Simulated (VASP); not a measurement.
# S (Im-3m) in VASP: notebook, part 2 of 2

VASP 6.6.1.

### Step 4. Single point, LDA

This run uses another cell than the first one, of 14.64 Å³/atom.

Input file INCAR:

```
SYSTEM = S
  ALGO = Normal
  EDIFF = 1E-6
  ENCUT = 500
  GGA_COMPAT = .False.
  ISIF = 2
  ISMEAR = -1
  LASPH = .True.
  LCHARG = .False.
  LREAL = .False.
  LWAVE = .False.
  NBANDS = 9
  NELM = 120
  PREC = Accurate
  SIGMA = 0.08
```

Input file KPOINTS:

```
k-points
0
Gamma
  16 16 16
  0 0 0
```

Input file POSCAR:

```
S
1.0
   -1.5409853001      1.5409853001      1.5409853001
    1.5409853001     -1.5409853001      1.5409853001
    1.5409853001      1.5409853001     -1.5409853001
S
1
Direct
    0.0000000000      0.0000000000      0.0000000000
```

Potentials or basis: VASP PAW LDA potentials, release 64 (S).

Run with:

```bash
cat potpaw_LDA.64/S/POTCAR > POTCAR
mpirun -np 1 vasp_std > vasp.out
```

OUTCAR:

```text
SYSTEM = S
   EDIFF = 1E-6
   ENCUT = 500
   ISIF = 2
   ISMEAR = -1
   LASPH = .True.
   LREAL = .False.
   NELM = 120
   PREC = Accurate

 ion  position               nearest neighbor table
   1  0.000  0.000  0.000-

  LATTYP: Found a body centered cubic cell.
 ALAT       =     3.0819706002

  Lattice vectors:

 A1 = (  -1.5409853001,   1.5409853001,   1.5409853001)
 A2 = (   1.5409853001,  -1.5409853001,   1.5409853001)
 A3 = (   1.5409853001,   1.5409853001,  -1.5409853001)

Analysis of symmetry for initial positions (statically):
=====================================================================
 Subroutine PRICEL returns:
 Original cell was already a primitive cell.

 Routine SETGRP: Setting up the symmetry group for a
 body centered cubic supercell.

 Subroutine GETGRP returns: Found 48 space group operations
 (whereof 48 operations were pure point group operations)
 out of a pool of 48 trial point group operations.

The static configuration has the point symmetry O_h .

Analysis of symmetry for dynamics (positions and initial velocities):
=====================================================================
 Subroutine PRICEL returns:
 Original cell was already a primitive cell.

 Routine SETGRP: Setting up the symmetry group for a
 body centered cubic supercell.

 Subroutine GETGRP returns: Found 48 space group operations
 (whereof 48 operations were pure point group operations)
 out of a pool of 48 trial point group operations.

The dynamic configuration has the point symmetry O_h .

 Subroutine INISYM returns: Found 48 space group operations
 (whereof 48 operations are pure point group operations),
 and found     1 'primitive' translations

----------------------------------------------------------------------------------------

                                     Primitive cell

  volume of cell :      14.6371

  direct lattice vectors                    reciprocal lattice vectors
    -1.540985300  1.540985300  1.540985300     0.000000000  0.324467729  0.324467729
     1.540985300 -1.540985300  1.540985300     0.324467729  0.000000000  0.324467729
     1.540985300  1.540985300 -1.540985300     0.324467729  0.324467729  0.000000000

  length of vectors
     2.669064833  2.669064833  2.669064833     0.458866662  0.458866662  0.458866662

  position of ions in fractional coordinates (direct lattice)
     0.000000000  0.000000000  0.000000000

  ion indices of the primitive-cell ions
   primitive index   ion index
                 1           1

----------------------------------------------------------------------------------------

 KPOINTS: k-points

Automatic generation of k-mesh.
 Grid dimensions read from file:
 generate k-points for:   16   16   16

 Generating k-lattice:

  Cartesian coordinates                     Fractional coordinates (reciprocal lattice)
     0.000000000  0.020279233  0.020279233     0.062500000  0.000000000  0.000000000
     0.020279233  0.000000000  0.020279233     0.000000000  0.062500000  0.000000000
     0.020279233  0.020279233  0.000000000     0.000000000  0.000000000  0.062500000

  Length of vectors
     0.028679166  0.028679166  0.028679166

  Shift w.r.t. Gamma in fractional coordinates (k-lattice)
     0.000000000  0.000000000  0.000000000

 Subroutine IBZKPT returns following result:
 ===========================================

 Found    145 irreducible k-points:

 Following reciprocal coordinates:
            Coordinates               Weight
  0.000000  0.000000  0.000000      1.000000
  0.062500  0.000000  0.000000     12.000000
  0.125000  0.000000  0.000000     12.000000
  0.187500  0.000000  0.000000     12.000000
  0.250000  0.000000  0.000000     12.000000
  0.312500  0.000000  0.000000     12.000000
[... 16 lines left out ...]
  0.187500  0.187500  0.000000     24.000000
  0.250000  0.187500  0.000000     48.000000
 [... further k-points ...]
   k-points           NKPTS =    145   k-points in BZ     NKDIM =    145   number of bands    NBANDS=      9
   number of dos      NEDOS =    301   number of ions     NIONS =      1
   total plane-waves  NPLWV =   8000
   dimension x,y,z NGX =    20 NGY =   20 NGZ =   20
   dimension x,y,z NGXF=    40 NGYF=   40 NGZF=   40
   ions per type =               1
   NGX,Y,Z   is equivalent  to a cutoff of  12.46, 12.46, 12.46 a.u.
   NGXF,Y,Z  is equivalent  to a cutoff of  24.91, 24.91, 24.91 a.u.
 SYSTEM =  S
   PREC   = accura    normal or accurate (medium, high low for compatibility)
   ISTART =      0    job   : 0-new  1-cont  2-samecut
   ICHARG =      2    charge: 1-file 2-atom 10-const
   ISPIN  =      1    spin polarized calculation?
   LNONCOLLINEAR =      F non collinear calculations
   LSORBIT =      F    spin-orbit coupling
   LASPH  =      T    aspherical Exc in radial PAW
   ENCUT  =  500.0 eV  36.75 Ry    6.06 a.u.   4.87  4.87  4.87*2*pi/ulx,y,z
   NELM   =    120;   NELMIN=  2; NELMDL= -5     # of ELM steps
   EDIFF  = 0.1E-05   stopping-criterion for ELM
   LREAL  =      F    real-space projection
   EDIFFG = 0.1E-04   stopping-criterion for IOM
   NSW    =      0    number of steps for IOM
   IBRION =     -1    ionic relax: 0-MD 1-quasi-New 2-CG
   NFREE  =      0    steps in history (QN), initial steepest desc. (CG)
   ISIF   =      2    stress and relaxation
   ISYM   =      2    0-nonsym 1-usesym 2-fastsym
   POTIM  = 0.5000    time-step for ionic-motion
   TEBEG  =    0.0;   TEEND  =   0.0 temperature during run
   PSTRESS=    0.0 pullay stress
   NELECT =       6.0000    total number of electrons
   NUPDOWN=      -1.0000    fix difference up-down
   EMIN   =  10.00;   EMAX   =-10.00  energy-range for DOS
   EFERMI =   0.00;   METHOD = LEGACY
   ISMEAR =    -1;   SIGMA  =   0.08  broadening in eV -4-tet -1-fermi 0-gaus
   EFERMI_NEDOS =   21; number of points for ismear=-14 and -15
   IALGO  =     38    algorithm
   IMIX   =      4    mixing-type and parameters
     AMIX     =   0.40;   BMIX     =  1.00
     AMIX_MAG =   1.60;   BMIX_MAG =  1.00
  volume/ion in A,a.u.               =      14.64        98.78
  Fermi-wavevector in a.u.,A,eV,Ry     =   1.216112  2.298118 20.122028  1.478927
  Thomas-Fermi vector in A             =   2.351476
   LORBIT       =      0    0 simple, 1 ext, 2 COOP (PROOUT), +10 PAW based schemes
   GGA     = CA    functional components
   LHFCALC =     F    Hartree Fock is set to
   AEXX    =    0.0000 exact exchange contribution
   IVDW    =     0    specifies the selected vdW correction
   LEPSILON=     F    determine dielectric tensor
   LRPA    =     F    only Hartree local field effects (RPA)
 non-spin polarized calculation
  energy-cutoff  :      500.00
  volume of cell :       14.64
 maximum number of plane-waves:       384
   NGX =  9   NGY =  9   NGZ =  9

 number of electron       6.0000002 magnetization

 Free energy of the ion-electron system (eV)
  ---------------------------------------------------
  ext. energy  EPLUGINS =         0.00000000
  ---------------------------------------------------
  free energy    TOTEN  =        -3.86100918 eV

  energy without entropy =       -3.84537693  energy(sigma->0) =       -3.85319306

 E-fermi :   8.7107     XC(G=0): -11.7054

 val. band max:        8.6573407875   @ k =   0.3750   0.1875   0.0625
 cond. band min:       8.7281002589   @ k =  -0.2500   0.3125   0.1875
 fundamental gap:      0.0707594713
 Fermi energy:         8.7107127752

 k-point     1 :       0.0000    0.0000    0.0000
  band No.  band energies     occupation
      1      -8.9404      2.00000
      2      12.1795      0.00000
      3      12.1795      0.00000
      4      12.1795      0.00000
      5      21.0250      0.00000
      6      21.0250      0.00000
      7      21.0250      0.00000
      8      24.3187      0.00000
      9      24.8734      0.00000

 k-point     2 :       0.0625    0.0000    0.0000
  band No.  band energies     occupation
      1      -8.8342      2.00000
      2      11.6524      0.00000
      3      11.9602      0.00000
      4      12.1432      0.00000
      5      20.7337      0.00000
      6      20.9820      0.00000
      7      21.4461      0.00000
      8      24.2520      0.00000
      9      24.6847      0.00000
[... 253 lines left out ...]
 k-point    24 :       0.2500    0.1875    0.0000
  band No.  band energies     occupation
      1      -5.2693      2.00000
      2       3.7769      2.00000
      3       6.7484      2.00000
      4      10.3402      0.00000
      5      18.0374      0.00000
      6      19.9764      0.00000
      7      24.2768      0.00000
      8      25.7857      0.00000
      9      29.0328      0.00000

 [... further k-points ...]

------------------------ aborting loop because EDIFF is reached ----------------------------------------

  FORCE on cell =-STRESS in cart. coord.  units (eV):
  Direction    XX          YY          ZZ          XY          YZ          ZX
  --------------------------------------------------------------------------------------
  -------------------------------------------------------------------------------------
  Total       -0.0051997     -0.0051997     -0.0051997      0.0000000     -0.0000000      0.0000000
  in kB       -0.5691576     -0.5691576     -0.5691576      0.0000000     -0.0000000      0.0000000
  external PRESSURE =      -0.5691576 kB  Pullay stress =       0.0000000 kB

 VOLUME and BASIS-vectors are now :
 -----------------------------------------------------------------------------
  energy-cutoff  :      500.00
  volume of cell :       14.64
      direct lattice vectors                 reciprocal lattice vectors
    -1.540985300  1.540985300  1.540985300     0.000000000  0.324467729  0.324467729
     1.540985300 -1.540985300  1.540985300     0.324467729  0.000000000  0.324467729
     1.540985300  1.540985300 -1.540985300     0.324467729  0.324467729  0.000000000

 POSITION                                       TOTAL-FORCE (eV/Angst)
 -----------------------------------------------------------------------------------
      0.00000      0.00000      0.00000        -0.000000      0.000000      0.000000
 -----------------------------------------------------------------------------------
    total drift:                                0.000000      0.000000     -0.000000

  FREE ENERGIE OF THE ION-ELECTRON SYSTEM (eV)
  ---------------------------------------------------
  free  energy   TOTEN  =        -3.8610091812 eV

  energy  without entropy=       -3.8453769303  energy(sigma->0) =       -3.85319306
```

stdout:

```text
POSCAR found type information on POSCAR S
 POSCAR found :  1 types and       1 ions
 scaLAPACK will be used
 LDA part: xc-table for (Slater(with rela. corr.)+CA(PZ))
 , standard interpolation
 POSCAR, INCAR and KPOINTS ok, starting setup
 FFT: planning ... GRIDC
 FFT: planning ... GRID_SOFT
 FFT: planning ... GRID
 WAVECAR not read
 entering main loop
```

It took 8.9 s on 1 thread of Intel Xeon (Emerald Rapids), shared host; peak memory 0.12 GiB.

What came out:

| Item | Value |
| --- | --- |
| Free energy | -3.8610 eV |
| Pressure | -0.1 GPa |
| Band gap on the k mesh | zero (bands 3 and 4 overlap by 8.22 eV) |

Levels at points of the mesh, in eV from the Fermi level:
```csv
k point,band 1,band 2,band 3,band 4,band 5,band 6
"(0.00, 0.00, 0.00)",-17.65,3.47,3.47,3.47,12.31,12.31
"(0.50, 0.00, 0.00)",-12.66,-8.14,0.04,2.47,7.54,8.07
"(0.50, 0.50, 0.50)",-8.97,-3.88,-3.88,-3.88,3.45,3.45
```

### Step 5. Summary

| cell | gap on the mesh (eV) | pressure (GPa) |
| --- | --- | --- |
| a = 2.478 Å, angles 109.5°, 1 atom | none | 36.3 |
| a = 2.118 Å, angles 109.5°, 1 atom | none | 258.2 |
| a = 2.669 Å, angles 109.5°, 1 atom | none | -0.1 |

Alike in all rows: task single point; level LDA; potentials or basis VASP PAW LDA potentials, release 64 (S); no spin polarisation; k mesh 16 × 16 × 16; cutoff (eV) 500; smearing fermi-dirac 0.08 eV.

Caveats: the cell stands under pressure (at least some runs).

Absolute energies hang on the potentials; compare differences alone.

The gap in the log of VASP goes by the Fermi energy; the results here count the filled bands.